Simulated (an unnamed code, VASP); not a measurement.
Two plane-wave programs on ZnSe

```
Zn Se
1.0
     0.00000    2.78361    2.78361
     2.78361    0.00000    2.78361
     2.78361    2.78361    0.00000
Zn Se
1 1
Cartesian
  0.0000 0.0000 0.0000
  4.1754 4.1754 4.1754
```

Alike in both runs: task single point; functional LDA; k mesh 8 × 8 × 8; occupations gaussian, width 0.05 eV; no spin polarisation.

|  | VASP | unnamed code |
| --- | --- | --- |
| version | VASP 6.6.1 | unnamed code |
| potentials or method | VASP PAW LDA potentials, release 64 (Zn, Se), cutoff 520 eV | scalar-relativistic, plane waves, PAW |
| valence electrons in the cell | 18 | 28 |

|  | VASP | unnamed code | unnamed code less VASP |
| --- | --- | --- | --- |
| gap on the k mesh at the Fermi level (eV) | 1.29 | 1.25 | -0.043 |
| least direct gap on the mesh (eV) | 1.29 | 1.25 | -0.043 |
| pressure (GPa) | 0.4 | 0.0 | -0.38 |

LDA's correlation is that of Perdew and Zunger in VASP and of Perdew and Wang (1992) in the unnamed code. VASP's potentials hold 18 valence electrons a cell and the unnamed code's 28, so a difference there can come from the potentials and not from the codes.

Cost of the runs:

- unnamed code: 2.6 s of wall time on 1 thread of an Intel Xeon 6975P-C (Granite Rapids), started by `dft run input.yaml --threads 1 --pin off --max-ram 2048MiB --backend cpu --events-out ev --progress --plain --runs-dir out`.

Each time is that of a single run on a shared host, so it is rough. A time includes anything else that the run computed. The unnamed code was a development build. These times show the scale of the cost.
